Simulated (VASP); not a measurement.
Crystal: LiCl.

```
Li Cl
1.0
     3.27112    0.00000    0.00000
     0.00000    3.27112    0.00000
     0.00000    0.00000    3.27112
Li Cl
1 1
Direct
  0.00000 0.00000 0.00000
  0.50000 0.50000 0.50000
```

Base run:

- Program: VASP 6.6.1
- Functional: PBE
- Potentials or basis: VASP PAW PBE potentials, release 64 (Li_sv, Cl)
- Cutoff: 750 eV
- k mesh: 8 × 8 × 8
- Occupations: gaussian, width 0.01 eV
- Spin: no spin polarisation

Its results: band gap on the k mesh 4.43 eV (least direct gap 5.22 eV); pressure 0.2 GPa.

Question: The run is repeated on the same cell with these changes: functional from PBE to r2SCAN; cutoff from 750 eV to 830 eV; k mesh from 8 × 8 × 8 to 2 × 2 × 2. What comes out?

Answer: Band gap on the k mesh 5.15 eV (least direct gap 5.67 eV); pressure 7.1 GPa.

Several settings changed at once.

Caveats: some runs use coarse meshes; the structure was generated, so it needn't be the stable form of LiCl; the PAW data sets were made with another functional, which shifts forces and pressure a little (at least some runs).

A k mesh can miss the band edges.

Wall times with 2 atoms in the input: PBE single point, 15 s; r2SCAN single point, 16 s. They ran on one MPI rank of AMD EPYC 7R13 (Zen 3). Launch command: `mpirun -np 1 vasp_std > vasp.out`. This isn't a like-for-like benchmark. The hosts were shared, so the times are rough.
